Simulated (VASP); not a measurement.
# BaPbO3 in VASP: further runs, part 2 of 2

VASP 6.6.1. The steps go on from the part before.

### 3 Single point, PBE

The input, INCAR:

```
ALGO = Normal
EDIFF = 1E-6
ENCUT = 520
GGA = PE
GGA_COMPAT = F
ISIF = 2
ISMEAR = 0
LASPH = T
LCHARG = T
LELF = T
LREAL = F
LVHAR = T
LWAVE = F
NBANDS = 53
NELM = 120
NELMDL = -8
PREC = Accurate
SIGMA = 0.1
```

The input, KPOINTS:

```
k-points
0
Gamma
  3 3 1
```

The input, POSCAR:

```
BaPbO3
1.0
   -6.0064800000      0.0000000000      0.0000000000
    2.7731600000      4.9100260000      0.0000000000
    0.0000000000      0.0000000000    -16.4985150000
O Ba Pb
6 2 2
Direct
    0.4711615893      0.9487128989      0.7353775173
    0.1563927232      0.3951577853      0.8827102924
    0.7005840184      0.9580222182      0.9044246103
    0.9764785158      0.4288777697      0.7077950955
    0.6566904108      0.3537321391      0.8917063142
    0.9563246058      0.8944516791      0.7591100775
    0.1167639062      0.8409385205      0.8977264317
    0.4878941607      0.4953434055      0.7559086378
    0.8324311001      0.1586020115      0.8112862885
    0.4718299517      0.5725613266      0.9703948507
```

Potentials or basis: VASP PAW PBE potentials, release 64 (O, Ba_sv, Pb_d).

On the command line:

```console
> cat potpaw_PBE.64/O/POTCAR potpaw_PBE.64/Ba_sv/POTCAR potpaw_PBE.64/Pb_d/POTCAR > POTCAR
> mpirun -np 1 vasp_std > vasp.out
```

OUTCAR:

```text
EDIFF = 1E-6
   ENCUT = 520
   GGA = PE
   ISIF = 2
   ISMEAR = 0
   LASPH = T
   LREAL = F
   NELM = 120
   NELMDL = -8
   PREC = Accurate

 ion  position               nearest neighbor table
   1  0.471  0.949  0.735-   9 2.27   8 2.63   8 3.05   7 3.29
   2  0.156  0.395  0.883-   9 2.10  10 2.20   7 2.65   8 2.75   7 3.03
   3  0.701  0.958  0.904-   9 1.84  10 2.20   7 2.88   7 3.24   8 3.34
   4  0.976  0.429  0.708-   9 2.17   8 3.01   8 3.23
   5  0.657  0.354  0.892-   9 2.29  10 2.41   8 2.74   7 2.78   7 3.11
   6  0.956  0.894  0.759-   9 2.15   7 2.56   8 2.60   8 3.32
   7  0.117  0.841  0.898-   6 2.56   2 2.65   5 2.78   3 2.88   2 3.03   5 3.11   3 3.24   1 3.29
                             9 3.34  10 3.38  10 3.60   9 3.65  10 3.79   8 4.00   9 4.02   8 4.04
   8  0.488  0.495  0.756-   6 2.60   1 2.63   5 2.74   2 2.75   4 3.01   1 3.05   4 3.23   6 3.32
                             3 3.34   9 3.39   9 3.55   9 3.55  10 3.57   7 4.00   7 4.04   7 4.30
   9  0.832  0.159  0.811-   3 1.84   2 2.10   6 2.15   4 2.17   1 2.27   5 2.29   7 3.34   8 3.39
                             8 3.55   8 3.55   7 3.65  10 3.93   7 4.02
  10  0.472  0.573  0.970-   2 2.20   3 2.20   5 2.41   7 3.38   8 3.57   7 3.60   7 3.79   9 3.93

  Warning from LATTYP: Monoclinic adjustment (A1->A3, A2->A1, A3->A2)!
  Warning from LATTYP: Got some problem with cell dimensions!
  Tried to take original basis but could not verify dimensions!
  LATTYP: Found a simple monoclinic cell.
 ALAT       =     5.6390399632
 B/A-ratio  =     2.9257666390
 C/A-ratio  =     1.0425544433
 COS(beta)  =    -0.4567405928

  Lattice vectors:

 A1 = (   2.7731600000,   4.9100260000,   0.0000000000)
 A2 = (   0.0000000000,   0.0000000000,  16.4985150000)
 A3 = (   3.2333200000,  -4.9100260000,   0.0000000000)

Analysis of symmetry for initial positions (statically):
=====================================================================
 Subroutine PRICEL returns:
 Original cell was already a primitive cell.

 Routine SETGRP: Setting up the symmetry group for a
 simple monoclinic supercell.

[... 143 lines left out ...]
   LEPSILON=     F    determine dielectric tensor
   LRPA    =     F    only Hartree local field effects (RPA)
 non-spin polarized calculation
 Gauss-broadening in eV      SIGMA  =   0.10
  energy-cutoff  :      520.00
  volume of cell :      486.57
 maximum number of plane-waves:     13124
 NGX is ok and might be reduce to    48
   NGX = 23   NGY = 21   NGZ = 61

 number of electron      84.0000007 magnetization

 Free energy of the ion-electron system (eV)
  ---------------------------------------------------
  ext. energy  EPLUGINS =         0.00000000
  ---------------------------------------------------
  free energy    TOTEN  =       -50.07793539 eV

  energy without entropy =      -50.02430721  energy(sigma->0) =      -50.05112130

 E-fermi :  -2.3087     XC(G=0):  -4.3115

 val. band max:       -2.3301717694   @ k =   0.3333   0.3333   0.0000
 cond. band min:      -2.2636254661   @ k =   0.0000   0.3333   0.0000
 fundamental gap:      0.0665463033
 Fermi energy:        -2.3086769318

 k-point     1 :       0.0000    0.0000    0.0000
  band No.  band energies     occupation
      1     -28.4485      2.00000
      2     -27.4448      2.00000
      3     -21.3945      2.00000
      4     -20.1028      2.00000
      5     -19.1946      2.00000
      6     -18.8020      2.00000
[... 269 lines left out ...]
     52       3.8435      0.00000
     53       4.2284      0.00000

------------------------ aborting loop because EDIFF is reached ----------------------------------------

  FORCE on cell =-STRESS in cart. coord.  units (eV):
  Direction    XX          YY          ZZ          XY          YZ          ZX
  --------------------------------------------------------------------------------------
  -------------------------------------------------------------------------------------
  Total        5.3708436      9.2467810      8.2744579      0.6435052      6.3413533      2.0614823
  in kB       17.6849732     30.4475582     27.2459183      2.1189171     20.8806420      6.7879948
  external PRESSURE =      25.1261499 kB  Pullay stress =       0.0000000 kB

 VOLUME and BASIS-vectors are now :
 -----------------------------------------------------------------------------
  energy-cutoff  :      520.00
  volume of cell :      486.57
      direct lattice vectors                 reciprocal lattice vectors
    -6.006480000  0.000000000  0.000000000    -0.166486861  0.094031010  0.000000000
     2.773160000  4.910026000  0.000000000     0.000000000  0.203664909  0.000000000
     0.000000000  0.000000000-16.498515000     0.000000000  0.000000000 -0.060611516

 POSITION                                       TOTAL-FORCE (eV/Angst)
 -----------------------------------------------------------------------------------
     -0.19909      4.65821    -12.13264        -0.042225      0.411195     -0.657618
      0.15647      1.94023    -14.56341        -1.686535      1.249401     -0.955259
     -1.55130      4.70391    -14.92166         0.476689     -5.572318     -6.173851
     -4.67585      2.10580    -11.67757         0.124726     -0.061804     -1.146323
     -2.96344      1.73683    -14.71183         1.866432      1.714785     -0.647098
     -3.26369      4.39178    -12.52419        -0.431611      0.092951     -0.365659
      1.63072      4.12903    -14.81115        -0.346749      0.308831      0.828767
     -1.55686      2.43215    -12.47137        -0.001762     -0.836954      1.881450
     -4.56015      0.77874    -13.38502         1.184289      3.548836      7.103846
     -1.24623      2.81129    -16.01007        -1.143253     -0.854922      0.131744
 -----------------------------------------------------------------------------------
    total drift:                                0.000770      0.000660     -0.000321

  FREE ENERGIE OF THE ION-ELECTRON SYSTEM (eV)
  ---------------------------------------------------
  free  energy   TOTEN  =       -50.0779353855 eV

  energy  without entropy=      -50.0243072103  energy(sigma->0) =      -50.05112130
```

OSZICAR:

```text
N       E                     dE             d eps       ncg     rms          rms(c)
DAV:   1     0.968274800902E+03    0.96827E+03   -0.36556E+04   538   0.135E+03
DAV:   2     0.889054558772E+02   -0.87937E+03   -0.84824E+03   706   0.364E+02
DAV:   3    -0.562083463559E+02   -0.14511E+03   -0.14329E+03   716   0.178E+02
[... 26 lines left out ...]
DAV:  30    -0.500779220429E+02   -0.23399E-04   -0.18902E-06   508   0.438E-03    0.193E-03
DAV:  31    -0.500779292978E+02   -0.72549E-05   -0.34193E-07   436   0.272E-03    0.842E-04
DAV:  32    -0.500779330385E+02   -0.37407E-05   -0.33150E-07   436   0.223E-03    0.417E-04
DAV:  33    -0.500779344982E+02   -0.14596E-05   -0.17069E-07   444   0.194E-03    0.149E-04
DAV:  34    -0.500779353855E+02   -0.88734E-06   -0.17441E-07   407   0.141E-03
   1 F= -.50077935E+02 E0= -.50051121E+02  d E =-.536282E-01
```

stdout:

```text
POSCAR found type information on POSCAR O BaPb
 POSCAR found :  3 types and      10 ions
 scaLAPACK will be used
 LDA part: xc-table for (Slater+PW92), standard interpolation
 POSCAR, INCAR and KPOINTS ok, starting setup
 FFT: planning ... GRIDC
 FFT: planning ... GRID_SOFT
 FFT: planning ... GRID
 WAVECAR not read
 entering main loop
```

Wall time 5.3 min (1 thread of Intel Xeon 8481C, shared host); peak memory 0.62 GiB.

What came out:

| Quantity | Value |
| --- | --- |
| Free energy | -50.0779 eV |
| Largest force | 8.330 eV/Å |
| Band gap on the k mesh | zero (bands 42 and 43 overlap by 0.13 eV) |

Forces in eV/Å, atoms in the order of the input:
```
O   -0.042  0.411 -0.658
O   -1.687  1.249 -0.955
O    0.477 -5.572 -6.174
O    0.125 -0.062 -1.146
O    1.866  1.715 -0.647
O   -0.432  0.093 -0.366
Ba  -0.347  0.309  0.829
Ba  -0.002 -0.837  1.881
Pb   1.184  3.549  7.104
Pb  -1.143 -0.855  0.132
```

Levels at points of the mesh, in eV from the Fermi level:
```
           k point  band 39  band 40  band 41  band 42  band 43  band 44  band 45  band 46
(0.00, 0.00, 0.00)    -0.40    -0.19    -0.05     0.11     0.25     2.52     2.85     3.52
```

Caveat: the k points lie up to 0.42 Å⁻¹ apart; there is no dipole correction, which matters where the two faces differ; spin-orbit coupling is left out, which moves the levels of the heavy elements.

### 4 Single point, PBE

The input, INCAR:

```
  PREC = Accurate
  ENCUT = 520
  EDIFF = 1E-6
  ISMEAR = 0
  SIGMA = 0.1
  LREAL = F
  LASPH = T
  NELM = 120
  ALGO = Normal
  ISIF = 2
  LWAVE = F
  LCHARG = T
  GGA = PE
  LELF = T
  LVHAR = T
  NBANDS = 53
  GGA_COMPAT = F
  NELMDL = -8
```

The input, KPOINTS:

```
regular mesh
0
Gamma
  3 3 1
```

The input, POSCAR:

```
BaPbO3
1.0
   -6.0064800000      0.0000000000      0.0000000000
    2.7731600000      4.9100260000      0.0000000000
    0.0000000000      0.0000000000    -16.4985150000
O Ba Pb
6 2 2
Direct
    0.4826576390      0.9541845603      0.7396610543
    0.1686348060      0.4117344796      0.8847914494
    0.7130947232      0.9791548965      0.9026231755
    0.9779397309      0.4424650704      0.7097772133
    0.6465727739      0.3613453371      0.8963803712
    0.9506905106      0.8919934436      0.7633271843
    0.1140353707      0.8409922880      0.8967730126
    0.4866543794      0.4951462579      0.7553119175
    0.8327631197      0.1567515121      0.8105277354
    0.4724323385      0.5697252927      0.9709889042
```

On the command line:

```console
> cat potpaw_PBE.64/O/POTCAR potpaw_PBE.64/Ba_sv/POTCAR potpaw_PBE.64/Pb_d/POTCAR > POTCAR
> mpirun -np 1 vasp_std > vasp.out
```

It took 4.9 min on 1 thread of Intel Xeon 8481C, shared host; peak memory 0.63 GiB.

Results (log left out):

```
Free energy            : -49.6911 eV
Largest force          : 11.603 eV/Å
Band gap on the k mesh : zero (bands 42 and 43 overlap by 0.11 eV)
```

Forces in eV/Å, atoms in the order of the input:
```
O    0.459  0.215 -0.247
O   -0.810  0.548 -0.131
O    0.968 -6.992 -9.209
O    0.098 -0.323 -1.353
O    1.373  1.401 -0.403
O   -0.808 -0.184  0.141
Ba  -0.597  0.321  0.420
Ba  -0.013 -0.869  1.700
Pb   0.505  6.054  9.195
Pb  -1.175 -0.172 -0.113
```

Levels at points of the mesh, in eV from the Fermi level:
```
           k point  band 39  band 40  band 41  band 42  band 43  band 44  band 45  band 46
(0.00, 0.00, 0.00)    -0.37    -0.23    -0.05     0.10     0.22     2.70     3.35     3.60
```

Caveat: the k points lie up to 0.42 Å⁻¹ apart; there is no dipole correction, which matters where the two faces differ; spin-orbit coupling is left out, which moves the levels of the heavy elements.

### 5 The runs side by side

| cell | gap on the mesh (eV) | largest force (eV/Å) |
| --- | --- | --- |
| as given, atomic positions A | none | 6.68 |
| as given, atomic positions B | none | 8.33 |
| as given, atomic positions C | none | 11.60 |

Alike in all rows: task single point; level PBE; potentials or basis VASP PAW PBE potentials, release 64 (O, Ba_sv, Pb_d); no spin polarisation; k mesh 3 × 3 × 1; cutoff (eV) 520; smearing gaussian 0.1 eV.

Caveats: all runs use coarse meshes; there is no dipole correction, which matters where the two faces differ; spin-orbit coupling is left out, which moves the levels of the heavy elements.

Total energies depend on the potentials used, so only differences within one code and one set of settings carry meaning.

The gap in the log of VASP goes by the Fermi energy; the results here count the filled bands.